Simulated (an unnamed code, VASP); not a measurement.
# Si2C3: VASP beside the unnamed code

```
CELL_PARAMETERS angstrom
2.76732 0.00000 0.00000
-1.38366 2.39657 0.00000
0.00000 0.00000 13.93320
ATOMIC_POSITIONS crystal
Si 0.66667 0.33333 0.81715
Si 0.66667 0.33333 0.00000
Si 0.66667 0.33333 0.18285
Si 0.33333 0.66667 0.50000
C 0.66667 0.33333 0.32349
C 0.66667 0.33333 0.67651
C 0.33333 0.66667 0.64298
C 0.33333 0.66667 0.87639
C 0.33333 0.66667 0.12361
C 0.33333 0.66667 0.35702
```

Alike in both runs: functional PBE; k mesh 18 × 18 × 4; occupations gaussian, width 0.1 eV; no spin polarisation.

The unnamed code relaxed the structure, and its values are those at the end. VASP's run is a single point on that final structure, the one shown.

|  | VASP | unnamed code |
| --- | --- | --- |
| version | VASP 6.6.1 | unnamed code |
| potentials or method | VASP PAW PBE potentials, release 64 (Si, C) | scalar-relativistic, plane waves, PAW |
| plane-wave cutoff (eV) | 520 | 420 |
| valence electrons in the cell | 40 | 40 |

```csv
,VASP,unnamed code,unnamed code less VASP
gap on the k mesh at the Fermi level (eV),none,none,-
pressure (GPa),0.0,0.0,-0.01
rms of the force components (eV/Å),0.007,0.001,-0.0058
```

A gap of «none» marks a metal or a gap that the smearing closes.

How long it took:

- unnamed code: 194 s of wall time on 1 thread of an Intel Xeon at 2.7 GHz, started by `dft run input.yaml --threads 1 --pin off --max-ram 2560MiB --backend cpu --events-out ev --progress --plain --runs-dir out`.

Each run was timed once on a host shared with other jobs, which can slow it. The unnamed code's time covers its whole relaxation, of 6 steps. The unnamed code was a development build. These times show the scale of the cost.
